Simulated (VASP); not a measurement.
# HgTe (F-43m) in VASP: further runs

The runs below take HgTe through single point, with PBE, HSE06.

Everything below comes from runs of VASP 6.6.1. Logs are shortened: lines on timing, memory, paths and dates and some standing lists are left out, and cuts for length are marked.

## (1) The cell of the first run

The structure is cubic, space group F-43m (No. 216). The conventional cell has a = 6.578 Å, b = 6.578 Å, c = 6.578 Å, α = 90.00°, β = 90.00°, γ = 90.00°. Hg (site symmetry -43m) has 4 Te at 2.85 Å within 3.8 Å. Te (site symmetry -43m) has 4 Hg at 2.85 Å within 3.8 Å.

## (2) Single point, PBE

The input, INCAR:

```
PREC = Accurate ; ENCUT = 500
EDIFF = 1E-6 ; ISMEAR = -1
SIGMA = 0.02 ; LREAL = F
LASPH = T ; NELM = 120
ALGO = Normal ; ISIF = 2
LWAVE = F ; LCHARG = F
GGA = PE ; NBANDS = 16
GGA_COMPAT = F
```

The input, KPOINTS:

```
regular mesh
0
Gamma
  4 4 4
```

The input, POSCAR:

```
HgTe
1.0
    0.0000000000      3.2891578878      3.2891578878
    3.2891578878      0.0000000000      3.2891578878
    3.2891578878      3.2891578878      0.0000000000
Hg Te
1 1
Direct
    0.0000000000      0.0000000000      0.0000000000
    0.2500000000      0.2500000000      0.2500000000
```

Potentials or basis: VASP PAW PBE potentials, release 64 (Hg, Te).

Run with:

```bash
cat potpaw_PBE.64/Hg/POTCAR potpaw_PBE.64/Te/POTCAR > POTCAR
mpirun -np 1 vasp_std > vasp.out
```

OUTCAR:

```text
PREC = Accurate
   ENCUT = 500
   EDIFF = 1E-6
   ISMEAR = -1
   LREAL = F
   LASPH = T
   NELM = 120
   ISIF = 2
   GGA = PE

 ion  position               nearest neighbor table
   1  0.000  0.000  0.000-   2 2.85   2 2.85   2 2.85   2 2.85
   2  0.250  0.250  0.250-   1 2.85   1 2.85   1 2.85   1 2.85

  LATTYP: Found a face centered cubic cell.
 ALAT       =     6.5783157756

  Lattice vectors:

 A1 = (   0.0000000000,   3.2891578878,   3.2891578878)
 A2 = (   3.2891578878,   0.0000000000,   3.2891578878)
 A3 = (   3.2891578878,   3.2891578878,   0.0000000000)

Analysis of symmetry for initial positions (statically):
=====================================================================
 Subroutine PRICEL returns:
 Original cell was already a primitive cell.

 Routine SETGRP: Setting up the symmetry group for a
 face centered cubic supercell.

 Subroutine GETGRP returns: Found 24 space group operations
 (whereof 24 operations were pure point group operations)
 out of a pool of 48 trial point group operations.

The static configuration has the point symmetry T_d .

Analysis of symmetry for dynamics (positions and initial velocities):
=====================================================================
 Subroutine PRICEL returns:
 Original cell was already a primitive cell.

 Routine SETGRP: Setting up the symmetry group for a
 face centered cubic supercell.

 Subroutine GETGRP returns: Found 24 space group operations
 (whereof 24 operations were pure point group operations)
 out of a pool of 48 trial point group operations.

The dynamic configuration has the point symmetry T_d .

 Subroutine INISYM returns: Found 24 space group operations
 (whereof 24 operations are pure point group operations),
 and found     1 'primitive' translations

----------------------------------------------------------------------------------------

                                     Primitive cell

  volume of cell :      71.1679

  direct lattice vectors                    reciprocal lattice vectors
     0.000000000  3.289157888  3.289157888    -0.152014594  0.152014594  0.152014594
     3.289157888  0.000000000  3.289157888     0.152014594 -0.152014594  0.152014594
     3.289157888  3.289157888  0.000000000     0.152014594  0.152014594 -0.152014594

  length of vectors
     4.651571694  4.651571694  4.651571694     0.263297000  0.263297000  0.263297000

  position of ions in fractional coordinates (direct lattice)
     0.000000000  0.000000000  0.000000000
     0.250000000  0.250000000  0.250000000

  ion indices of the primitive-cell ions
   primitive index   ion index
                 1           1
                 2           2

----------------------------------------------------------------------------------------

 KPOINTS: regular mesh

Automatic generation of k-mesh.
 Grid dimensions read from file:
 generate k-points for:    4    4    4

 Generating k-lattice:

  Cartesian coordinates                     Fractional coordinates (reciprocal lattice)
    -0.038003648  0.038003648  0.038003648     0.250000000  0.000000000  0.000000000
     0.038003648 -0.038003648  0.038003648     0.000000000  0.250000000  0.000000000
     0.038003648  0.038003648 -0.038003648     0.000000000  0.000000000  0.250000000

  Length of vectors
     0.065824250  0.065824250  0.065824250

  Shift w.r.t. Gamma in fractional coordinates (k-lattice)
     0.000000000  0.000000000  0.000000000

 Subroutine IBZKPT returns following result:
 ===========================================

 Found      8 irreducible k-points:

 Following reciprocal coordinates:
            Coordinates               Weight
  0.000000  0.000000  0.000000      1.000000
  0.250000  0.000000  0.000000      8.000000
  0.500000  0.000000  0.000000      4.000000
  0.250000  0.250000  0.000000      6.000000
  0.500000  0.250000  0.000000     24.000000
 -0.250000  0.250000  0.000000     12.000000
  0.500000  0.500000  0.000000      3.000000
 -0.250000  0.500000  0.250000      6.000000
   k-points           NKPTS =      8   k-points in BZ     NKDIM =      8   number of bands    NBANDS=     16
   number of dos      NEDOS =    301   number of ions     NIONS =      2
   total plane-waves  NPLWV =  46656
   dimension x,y,z NGX =    36 NGY =   36 NGZ =   36
   dimension x,y,z NGXF=    72 NGYF=   72 NGZF=   72
   ions per type =               1   1
   NGX,Y,Z   is equivalent  to a cutoff of  12.87, 12.87, 12.87 a.u.
   NGXF,Y,Z  is equivalent  to a cutoff of  25.73, 25.73, 25.73 a.u.
 SYSTEM =  unknown system
   PREC   = accura    normal or accurate (medium, high low for compatibility)
   ISTART =      0    job   : 0-new  1-cont  2-samecut
   ICHARG =      2    charge: 1-file 2-atom 10-const
   ISPIN  =      1    spin polarized calculation?
   LNONCOLLINEAR =      F non collinear calculations
   LSORBIT =      F    spin-orbit coupling
   LASPH  =      T    aspherical Exc in radial PAW
   ENCUT  =  500.0 eV  36.75 Ry    6.06 a.u.   8.48  8.48  8.48*2*pi/ulx,y,z
   NELM   =    120;   NELMIN=  2; NELMDL= -5     # of ELM steps
   EDIFF  = 0.1E-05   stopping-criterion for ELM
   LREAL  =      F    real-space projection
   EDIFFG = 0.1E-04   stopping-criterion for IOM
   NSW    =      0    number of steps for IOM
   IBRION =     -1    ionic relax: 0-MD 1-quasi-New 2-CG
   NFREE  =      0    steps in history (QN), initial steepest desc. (CG)
   ISIF   =      2    stress and relaxation
   ISYM   =      2    0-nonsym 1-usesym 2-fastsym
   POTIM  = 0.5000    time-step for ionic-motion
   TEBEG  =    0.0;   TEEND  =   0.0 temperature during run
   PSTRESS=    0.0 pullay stress
   NELECT =      18.0000    total number of electrons
   NUPDOWN=      -1.0000    fix difference up-down
   EMIN   =  10.00;   EMAX   =-10.00  energy-range for DOS
   EFERMI =   0.00;   METHOD = LEGACY
   ISMEAR =    -1;   SIGMA  =   0.02  broadening in eV -4-tet -1-fermi 0-gaus
   EFERMI_NEDOS =   21; number of points for ismear=-14 and -15
   IALGO  =     38    algorithm
   IMIX   =      4    mixing-type and parameters
     AMIX     =   0.40;   BMIX     =  1.00
     AMIX_MAG =   1.60;   BMIX_MAG =  1.00
  volume/ion in A,a.u.               =      35.58       240.13
  Fermi-wavevector in a.u.,A,eV,Ry     =   1.035311  1.956455 14.583669  1.071869
  Thomas-Fermi vector in A             =   2.169648
   LORBIT       =      0    0 simple, 1 ext, 2 COOP (PROOUT), +10 PAW based schemes
   GGA     = PE    functional components
   LHFCALC =     F    Hartree Fock is set to
   AEXX    =    0.0000 exact exchange contribution
   IVDW    =     0    specifies the selected vdW correction
   LEPSILON=     F    determine dielectric tensor
   LRPA    =     F    only Hartree local field effects (RPA)
 non-spin polarized calculation
  energy-cutoff  :      500.00
  volume of cell :       71.17
 maximum number of plane-waves:      1820
 NGX is ok and might be reduce to    36

 number of electron      18.0000001 magnetization

 Free energy of the ion-electron system (eV)
  ---------------------------------------------------
  ext. energy  EPLUGINS =         0.00000000
  ---------------------------------------------------
  free energy    TOTEN  =        -3.55808564 eV

  energy without entropy =       -3.55689217  energy(sigma->0) =       -3.55748890

 E-fermi :   2.5965     XC(G=0):  -8.4892

 val. band max:        2.5826322424   @ k =   0.0000   0.0000   0.0000
 cond. band min:       3.2750236285   @ k =   0.5000   0.0000   0.0000
 fundamental gap:      0.6923913861
 Fermi energy:         2.5964951519

 k-point     1 :       0.0000    0.0000    0.0000
  band No.  band energies     occupation
      1      -9.0352      2.00000
      2      -4.5010      2.00000
      3      -4.5010      2.00000
      4      -4.5010      2.00000
      5      -4.0367      2.00000
      6      -4.0367      2.00000
[... 8 lines left out ...]
     15      12.0468      0.00000
     16      12.0468      0.00000

 k-point     2 :       0.2500    0.0000    0.0000
  band No.  band energies     occupation
      1      -8.7913      2.00000
      2      -4.4397      2.00000
      3      -4.4397      2.00000
      4      -4.3452      2.00000
      5      -4.0372      2.00000
      6      -4.0372      2.00000
[... 8 lines left out ...]
     15      11.0776      0.00000
     16      11.0776      0.00000

 k-point     3 :       0.5000    0.0000    0.0000
  band No.  band energies     occupation
      1      -8.5249      2.00000
      2      -4.3920      2.00000
      3      -4.3920      2.00000
      4      -4.0181      2.00000
      5      -4.0181      2.00000
      6      -3.7618      2.00000
[... 8 lines left out ...]
     15      12.5517      0.00000
     16      12.5517      0.00000

 k-point     4 :       0.2500    0.2500    0.0000
  band No.  band energies     occupation
      1      -8.7081      2.00000
      2      -4.4177      2.00000
      3      -4.3657      2.00000
      4      -4.3657      2.00000
      5      -4.0574      2.00000
      6      -4.0093      2.00000
[... 8 lines left out ...]
     15      12.3613      0.00000
     16      12.5100      0.00000

 k-point     5 :       0.5000    0.2500    0.0000
  band No.  band energies     occupation
      1      -8.4391      2.00000
      2      -4.3516      2.00000
      3      -4.2967      2.00000
      4      -4.1371      2.00000
      5      -4.0071      2.00000
      6      -3.7660      2.00000
[... 8 lines left out ...]
     15      12.7796      0.00000
     16      13.1815      0.00000

 k-point     6 :      -0.2500    0.2500    0.0000
  band No.  band energies     occupation
      1      -8.5299      2.00000
      2      -4.3627      2.00000
      3      -4.3622      2.00000
      4      -4.0954      2.00000
      5      -4.0512      2.00000
      6      -3.9404      2.00000
[... 8 lines left out ...]
     15      11.8277      0.00000
     16      13.0753      0.00000

 k-point     7 :       0.5000    0.5000    0.0000
  band No.  band energies     occupation
      1      -8.3469      2.00000
      2      -4.3201      2.00000
      3      -4.2027      2.00000
      4      -4.2027      2.00000
      5      -3.9818      2.00000
      6      -3.6348      2.00000
[... 8 lines left out ...]
     15      12.8318      0.00000
     16      13.8967      0.00000

 k-point     8 :      -0.2500    0.5000    0.2500
  band No.  band energies     occupation
      1      -8.3480      2.00000
      2      -4.2984      2.00000
      3      -4.2658      2.00000
      4      -4.0814      2.00000
      5      -4.0628      2.00000
      6      -3.4985      2.00000
[... 8 lines left out ...]
     15      13.4333      0.00000
     16      13.5627      0.00000

------------------------ aborting loop because EDIFF is reached ----------------------------------------

  FORCE on cell =-STRESS in cart. coord.  units (eV):
  Direction    XX          YY          ZZ          XY          YZ          ZX
  --------------------------------------------------------------------------------------
  -------------------------------------------------------------------------------------
  Total        0.7496602      0.7496602      0.7496602      0.0000000     -0.0000000      0.0000000
  in kB       16.8768301     16.8768301     16.8768301      0.0000000     -0.0000000      0.0000000
  external PRESSURE =      16.8768301 kB  Pullay stress =       0.0000000 kB

 VOLUME and BASIS-vectors are now :
 -----------------------------------------------------------------------------
  energy-cutoff  :      500.00
  volume of cell :       71.17
      direct lattice vectors                 reciprocal lattice vectors
     0.000000000  3.289157888  3.289157888    -0.152014594  0.152014594  0.152014594
     3.289157888  0.000000000  3.289157888     0.152014594 -0.152014594  0.152014594
     3.289157888  3.289157888  0.000000000     0.152014594  0.152014594 -0.152014594

 POSITION                                       TOTAL-FORCE (eV/Angst)
 -----------------------------------------------------------------------------------
      0.00000      0.00000      0.00000         0.000000      0.000000      0.000000
      1.64458      1.64458      1.64458        -0.000000     -0.000000     -0.000000
 -----------------------------------------------------------------------------------
    total drift:                                0.000000      0.000000     -0.000000

  FREE ENERGIE OF THE ION-ELECTRON SYSTEM (eV)
  ---------------------------------------------------
  free  energy   TOTEN  =        -3.5580856363 eV

  energy  without entropy=       -3.5568921722  energy(sigma->0) =       -3.55748890
```

Run time: 8 s. Hardware: 1 thread of Intel Xeon (Emerald Rapids), shared host; peak memory 0.2 GiB.

What came out:

```yaml
Free_energy: -3.5581 eV
Pressure: 1.7 GPa
Band_gap_on_the_k_mesh: zero (filled and empty bands touch)
```

Levels at points of the mesh, in eV from the Fermi level:
```tsv
k point	band 6	band 7	band 8	band 9	band 10	band 11	band 12	band 13
(0.00, 0.00, 0.00)	-6.63	-0.88	-0.01	-0.01	-0.01	4.29	4.29	4.29
(0.50, 0.00, 0.00)	-6.36	-5.18	-0.90	-0.90	0.68	5.05	5.05	6.82
(0.50, 0.50, 0.00)	-6.23	-5.18	-2.07	-2.07	1.89	2.60	8.03	8.62
```

Caveat: the k points lie up to 0.41 Å⁻¹ apart; semilocal functionals underestimate gaps, and a narrow one can read as zero; spin-orbit coupling is left out, which moves the levels of the heavy elements.

(Part 1 of 2 ends here.)

The gap in the log of VASP goes by the Fermi energy; the results here count the filled bands.